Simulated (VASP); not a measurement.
Input of a VASP 6.6.1 run:

POSCAR

```
NiO2
1.0
    2.4061200039     -1.3891806384     -0.0036505125
    2.4061200039      1.3891806384     -0.0036505125
   -1.5933774026      0.0000000000      4.8850794922
Ni O
1 2
Direct
    0.0000000000      0.0000000000      0.0000000000
    0.7306701525      0.7306701525      0.1924077087
    0.2693298475      0.2693298475      0.8075922913
```

The input INCAR.step1:

```
SYSTEM = NiO2
ALGO     = Normal         ! electronic algorithm
EDIFF    = 1E-5           ! SCF threshold, eV
ENCUT    = 660            ! plane-wave cutoff, eV
GGA      = PE             ! functional
GGA_COMPAT= .FALSE.      
ISMEAR   = 0              ! smearing method
LASPH    = .TRUE.         ! aspherical terms in the spheres
LCHARG   = .FALSE.        ! write CHGCAR
LREAL    = .FALSE.        ! projectors in reciprocal space
LWAVE    = .TRUE.         ! write WAVECAR
NBANDS   = 18             ! bands
NELM     = 120            ! most SCF steps
PREC     = Accurate       ! precision mode
SIGMA    = 0.02           ! smearing width, eV
```

The input INCAR.step2:

```
SYSTEM = NiO2
ALGO     = Normal         ! electronic algorithm
EDIFF    = 1E-6           ! SCF threshold, eV
ENCUT    = 660            ! plane-wave cutoff, eV
GGA_COMPAT= .FALSE.      
ISIF     = 2              ! what is computed and relaxed
ISMEAR   = 0              ! smearing method
ISTART   = 1            
LASPH    = .TRUE.         ! aspherical terms in the spheres
LCHARG   = .FALSE.        ! write CHGCAR
LMIXTAU  = .TRUE.       
LREAL    = .FALSE.        ! projectors in reciprocal space
LWAVE    = .FALSE.        ! write WAVECAR
METAGGA  = R2SCAN         ! meta-GGA
NBANDS   = 18             ! bands
NELM     = 120            ! most SCF steps
PREC     = Accurate       ! precision mode
SIGMA    = 0.02           ! smearing width, eV
```

KPOINTS

```
k-points
0
G
  12 12 6
  0 0 0
```

Potentials or basis: VASP PAW PBE potentials, release 64 (Ni, O).

Command:

```sh
$ cat potpaw_PBE.64/Ni/POTCAR potpaw_PBE.64/O/POTCAR > POTCAR
$ cp INCAR.step1 INCAR
$ mpirun -np 1 vasp_std > vasp.out
$ cp INCAR.step2 INCAR
$ mpirun -np 1 vasp_std > vasp.out
```

Q: What does it give for the band gap on the k mesh?

A: 1.51 eV (least direct gap 1.72 eV).

Q: Estimate the pressure.

A: 0.5 GPa.

Forces in eV/Å, atoms in the order of the input:
```
Ni   0.000  0.000  0.000
O    0.000  0.000  0.122
O    0.000  0.000 -0.122
```

Caveat: the PAW data sets were made with another functional, which shifts forces and pressure a little; the run has no spin polarisation. A k mesh can miss the band edges.

Timing: the r2SCAN single point behind this (3 atoms in its input) needed 8.8 min of wall time on one MPI rank of virtual AMD Turin. The host was shared with other jobs, which can slow a run.
